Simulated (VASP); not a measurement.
# Hf (Im-3m) in VASP: a series of runs

Hf is run at these levels: LDA; tasks: single point, relaxation of cell and atoms.

All numbers are computed with VASP 6.6.1; they aren't measurements. Logs are shortened: lines on timing, memory, paths and dates and some standing lists are left out, and cuts for length are marked.

## Step 1: The cell of the first run

Symmetry: Im-3m, No. 229, cubic system. The conventional cell has a = 3.225 Å, b = 3.225 Å, c = 3.225 Å, α = 90.00°, β = 90.00°, γ = 90.00°. Hf (site symmetry m-3m) has 14 Hf at 2.79 to 3.23 Å within 3.7 Å.

This isn't the form of Hf at room conditions, which is hcp.

## Step 2: Single point, LDA

Contents of INCAR:

```
PREC = Accurate
ENCUT = 500
EDIFF = 1E-6
ISMEAR = 0
SIGMA = 0.05
LREAL = False
LASPH = True
NELM = 120
ALGO = Normal
ISIF = 2
LWAVE = False
LCHARG = False
NBANDS = 11
GGA_COMPAT = False
```

Contents of KPOINTS:

```
regular mesh
0
Gamma
  18 18 18
```

Contents of POSCAR:

```
Hf
1.0
   -1.6126730399      1.6126730399      1.6126730399
    1.6126730399     -1.6126730399      1.6126730399
    1.6126730399      1.6126730399     -1.6126730399
Hf
1
Direct
    0.0000000000      0.0000000000      0.0000000000
```

Potentials or basis: VASP PAW LDA potentials, release 64 (Hf_pv).

Launch:

```
> cat potpaw_LDA.64/Hf_pv/POTCAR > POTCAR
> mpirun -np 1 vasp_std > vasp.out
```

OUTCAR:

```text
PREC = Accurate
   ENCUT = 500
   EDIFF = 1E-6
   ISMEAR = 0
   LREAL = False
   LASPH = True
   NELM = 120
   ISIF = 2

 ion  position               nearest neighbor table
   1  0.000  0.000  0.000-

  LATTYP: Found a body centered cubic cell.
 ALAT       =     3.2253460798

  Lattice vectors:

 A1 = (  -1.6126730399,   1.6126730399,   1.6126730399)
 A2 = (   1.6126730399,  -1.6126730399,   1.6126730399)
 A3 = (   1.6126730399,   1.6126730399,  -1.6126730399)

Analysis of symmetry for initial positions (statically):
=====================================================================
 Subroutine PRICEL returns:
 Original cell was already a primitive cell.

 Routine SETGRP: Setting up the symmetry group for a
 body centered cubic supercell.

 Subroutine GETGRP returns: Found 48 space group operations
 (whereof 48 operations were pure point group operations)
 out of a pool of 48 trial point group operations.

The static configuration has the point symmetry O_h .

Analysis of symmetry for dynamics (positions and initial velocities):
=====================================================================
 Subroutine PRICEL returns:
 Original cell was already a primitive cell.

 Routine SETGRP: Setting up the symmetry group for a
 body centered cubic supercell.

 Subroutine GETGRP returns: Found 48 space group operations
 (whereof 48 operations were pure point group operations)
 out of a pool of 48 trial point group operations.

The dynamic configuration has the point symmetry O_h .

 Subroutine INISYM returns: Found 48 space group operations
 (whereof 48 operations are pure point group operations),
 and found     1 'primitive' translations

----------------------------------------------------------------------------------------

                                     Primitive cell

  volume of cell :      16.7764

  direct lattice vectors                    reciprocal lattice vectors
    -1.612673040  1.612673040  1.612673040     0.000000000  0.310044248  0.310044248
     1.612673040 -1.612673040  1.612673040     0.310044248  0.000000000  0.310044248
     1.612673040  1.612673040 -1.612673040     0.310044248  0.310044248  0.000000000

  length of vectors
     2.793231641  2.793231641  2.793231641     0.438468781  0.438468781  0.438468781

  position of ions in fractional coordinates (direct lattice)
     0.000000000  0.000000000  0.000000000

  ion indices of the primitive-cell ions
   primitive index   ion index
                 1           1

----------------------------------------------------------------------------------------

 KPOINTS: regular mesh

Automatic generation of k-mesh.
 Grid dimensions read from file:
 generate k-points for:   18   18   18

 Generating k-lattice:

  Cartesian coordinates                     Fractional coordinates (reciprocal lattice)
     0.000000000  0.017224680  0.017224680     0.055555556  0.000000000  0.000000000
     0.017224680  0.000000000  0.017224680     0.000000000  0.055555556  0.000000000
     0.017224680  0.017224680  0.000000000     0.000000000  0.000000000  0.055555556

  Length of vectors
     0.024359377  0.024359377  0.024359377

  Shift w.r.t. Gamma in fractional coordinates (k-lattice)
     0.000000000  0.000000000  0.000000000

 Subroutine IBZKPT returns following result:
 ===========================================

 Found    195 irreducible k-points:

 Following reciprocal coordinates:
            Coordinates               Weight
  0.000000  0.000000  0.000000      1.000000
  0.055556  0.000000  0.000000     12.000000
  0.111111  0.000000  0.000000     12.000000
  0.166667  0.000000  0.000000     12.000000
  0.222222  0.000000  0.000000     12.000000
  0.277778  0.000000  0.000000     12.000000
[... 16 lines left out ...]
  0.333333  0.111111 -0.000000     48.000000
  0.388889  0.111111 -0.000000     48.000000
 [... further k-points ...]
   k-points           NKPTS =    195   k-points in BZ     NKDIM =    195   number of bands    NBANDS=     11
   number of dos      NEDOS =    301   number of ions     NIONS =      1
   total plane-waves  NPLWV =   8000
   dimension x,y,z NGX =    20 NGY =   20 NGZ =   20
   dimension x,y,z NGXF=    40 NGYF=   40 NGZF=   40
   ions per type =               1
   NGX,Y,Z   is equivalent  to a cutoff of  11.90, 11.90, 11.90 a.u.
   NGXF,Y,Z  is equivalent  to a cutoff of  23.81, 23.81, 23.81 a.u.
 SYSTEM =  unknown system
   PREC   = accura    normal or accurate (medium, high low for compatibility)
   ISTART =      0    job   : 0-new  1-cont  2-samecut
   ICHARG =      2    charge: 1-file 2-atom 10-const
   ISPIN  =      1    spin polarized calculation?
   LNONCOLLINEAR =      F non collinear calculations
   LSORBIT =      F    spin-orbit coupling
   LASPH  =      T    aspherical Exc in radial PAW
   ENCUT  =  500.0 eV  36.75 Ry    6.06 a.u.   5.09  5.09  5.09*2*pi/ulx,y,z
   NELM   =    120;   NELMIN=  2; NELMDL= -5     # of ELM steps
   EDIFF  = 0.1E-05   stopping-criterion for ELM
   LREAL  =      F    real-space projection
   EDIFFG = 0.1E-04   stopping-criterion for IOM
   NSW    =      0    number of steps for IOM
   IBRION =     -1    ionic relax: 0-MD 1-quasi-New 2-CG
   NFREE  =      0    steps in history (QN), initial steepest desc. (CG)
   ISIF   =      2    stress and relaxation
   ISYM   =      2    0-nonsym 1-usesym 2-fastsym
   POTIM  = 0.5000    time-step for ionic-motion
   TEBEG  =    0.0;   TEEND  =   0.0 temperature during run
   PSTRESS=    0.0 pullay stress
   NELECT =      10.0000    total number of electrons
   NUPDOWN=      -1.0000    fix difference up-down
   EMIN   =  10.00;   EMAX   =-10.00  energy-range for DOS
   EFERMI =   0.00;   METHOD = LEGACY
   ISMEAR =     0;   SIGMA  =   0.05  broadening in eV -4-tet -1-fermi 0-gaus
   EFERMI_NEDOS =   21; number of points for ismear=-14 and -15
   IALGO  =     38    algorithm
   IMIX   =      4    mixing-type and parameters
     AMIX     =   0.40;   BMIX     =  1.00
     AMIX_MAG =   1.60;   BMIX_MAG =  1.00
  volume/ion in A,a.u.               =      16.78       113.21
  Fermi-wavevector in a.u.,A,eV,Ry     =   1.377765  2.603598 25.827077  1.898237
  Thomas-Fermi vector in A             =   2.502888
   LORBIT       =      0    0 simple, 1 ext, 2 COOP (PROOUT), +10 PAW based schemes
   GGA     = CA    functional components
   LHFCALC =     F    Hartree Fock is set to
   AEXX    =    0.0000 exact exchange contribution
   IVDW    =     0    specifies the selected vdW correction
   LEPSILON=     F    determine dielectric tensor
   LRPA    =     F    only Hartree local field effects (RPA)
 non-spin polarized calculation
 Gauss-broadening in eV      SIGMA  =   0.05
  energy-cutoff  :      500.00
  volume of cell :       16.78
 maximum number of plane-waves:       440
   NGX = 11   NGY = 11   NGZ = 11

 number of electron      10.0000000 magnetization

 number of electron       9.9999999 magnetization

 Free energy of the ion-electron system (eV)
  ---------------------------------------------------
  ext. energy  EPLUGINS =         0.00000000
  ---------------------------------------------------
  free energy    TOTEN  =       -10.24999254 eV

  energy without entropy =      -10.24905486  energy(sigma->0) =      -10.24952370

 E-fermi :   6.6643     XC(G=0): -12.8417

 val. band max:        6.6629032520   @ k =  -0.4444  -0.4444   0.1111
 cond. band min:       6.6761677684   @ k =   0.1667   0.0556   0.0556
 fundamental gap:      0.0132645164
 Fermi energy:         6.6643082847

 k-point     1 :       0.0000    0.0000    0.0000
  band No.  band energies     occupation
      1     -21.9317      2.00000
      2     -21.9317      2.00000
      3     -21.9317      2.00000
      4      -1.1220      2.00000
      5       8.2226      0.00000
      6       8.2226      0.00000
      7       8.2226      0.00000
      8      11.9375      0.00000
      9      11.9375      0.00000
     10      19.9117      0.00000
     11      21.4243      0.00000

 k-point     2 :       0.0556    0.0000    0.0000
  band No.  band energies     occupation
      1     -22.0035      2.00000
      2     -21.9521      2.00000
      3     -21.9325      2.00000
      4      -0.9543      2.00000
      5       8.1028      0.00000
      6       8.1834      0.00000
      7       8.3858      0.00000
      8      11.7186      0.00000
      9      11.9295      0.00000
     10      19.9117      0.00000
     11      21.5960      0.00000

 k-point     3 :       0.1111    0.0000    0.0000
  band No.  band energies     occupation
      1     -22.2058      2.00000
      2     -22.0102      2.00000
      3     -21.9348      2.00000
      4      -0.4753      2.00000
      5       7.7778      0.00000
      6       8.0202      0.00000
      7       8.8704      0.00000
      8      11.3012      0.00000
      9      11.9203      0.00000
     10      19.9114      0.00000
     11      22.0539      0.00000

 k-point     4 :       0.1667    0.0000    0.0000
  band No.  band energies     occupation
      1     -22.5045      2.00000
      2     -22.0980      2.00000
      3     -21.9384      2.00000
      4       0.2410      2.00000
      5       7.3271      0.00000
      6       7.6768      0.00000
      7       9.6612      0.00000
      8      11.0777      0.00000
      9      11.9452      0.00000
     10      19.9107      0.00000
     11      22.5834      0.00000
[... 239 lines left out ...]
 k-point    22 :       0.2778    0.1111    0.0000
  band No.  band energies     occupation
      1     -23.5195      2.00000
      2     -22.4671      2.00000
      3     -22.0389      2.00000
      4       2.6605      2.00000
      5       5.9767      2.00000
      6       6.9801      0.00000
      7      11.3161      0.00000
      8      13.0211      0.00000
      9      14.1855      0.00000
     10      19.9001      0.00000
     11      21.2159      0.00000

 k-point    23 :       0.3333    0.1111   -0.0000
  band No.  band energies     occupation
      1     -23.7311      2.00000
      2     -22.5684      2.00000
      3     -22.0453      2.00000
      4       2.7762      2.00000
      5       5.7284      2.00000
      6       7.6323      0.00000
      7      11.6754      0.00000
      8      13.2021      0.00000
      9      15.6819      0.00000
     10      19.8846      0.00000
     11      20.4108      0.00000

 k-point    24 :       0.3889    0.1111   -0.0000
  band No.  band energies     occupation
      1     -23.8659      2.00000
      2     -22.6341      2.00000
      3     -22.0493      2.00000
      4       2.7418      2.00000
      5       5.5751      2.00000
      6       8.3616      0.00000
      7      11.7655      0.00000
      8      13.4617      0.00000
      9      16.9656      0.00000
     10      19.8165      0.00000
     11      19.9507      0.00000

 [... further k-points ...]
[... 5 lines left out ...]
  --------------------------------------------------------------------------------------
  -------------------------------------------------------------------------------------
  Total        3.1888191      3.1888191      3.1888191      0.0000000     -0.0000000      0.0000000
  in kB      304.5380049    304.5380049    304.5380049      0.0000000     -0.0000000      0.0000000
  external PRESSURE =     304.5380049 kB  Pullay stress =       0.0000000 kB

 VOLUME and BASIS-vectors are now :
 -----------------------------------------------------------------------------
  energy-cutoff  :      500.00
  volume of cell :       16.78
      direct lattice vectors                 reciprocal lattice vectors
    -1.612673040  1.612673040  1.612673040     0.000000000  0.310044248  0.310044248
     1.612673040 -1.612673040  1.612673040     0.310044248  0.000000000  0.310044248
     1.612673040  1.612673040 -1.612673040     0.310044248  0.310044248  0.000000000

 POSITION                                       TOTAL-FORCE (eV/Angst)
 -----------------------------------------------------------------------------------
      0.00000      0.00000      0.00000        -0.000000      0.000000      0.000000
 -----------------------------------------------------------------------------------
    total drift:                                0.000000     -0.000000      0.000000

  FREE ENERGIE OF THE ION-ELECTRON SYSTEM (eV)
  ---------------------------------------------------
  free  energy   TOTEN  =       -10.2499925409 eV

  energy  without entropy=      -10.2490548563  energy(sigma->0) =      -10.24952370
```

Run time: 18 s. Hardware: 1 thread of Intel Xeon 8481C, shared host; peak memory 0.14 GiB.

What came out:

```
Free energy            : -10.2500 eV
Pressure               : 30.5 GPa
Band gap on the k mesh : zero (bands 5 and 6 overlap by 2.62 eV)
```

Caveat: the cell stands under pressure; spin-orbit coupling is left out, which moves the levels of the heavy elements.

[end of part 1 of 2]

The gap in the log of VASP goes by the Fermi energy; the results here count the filled bands.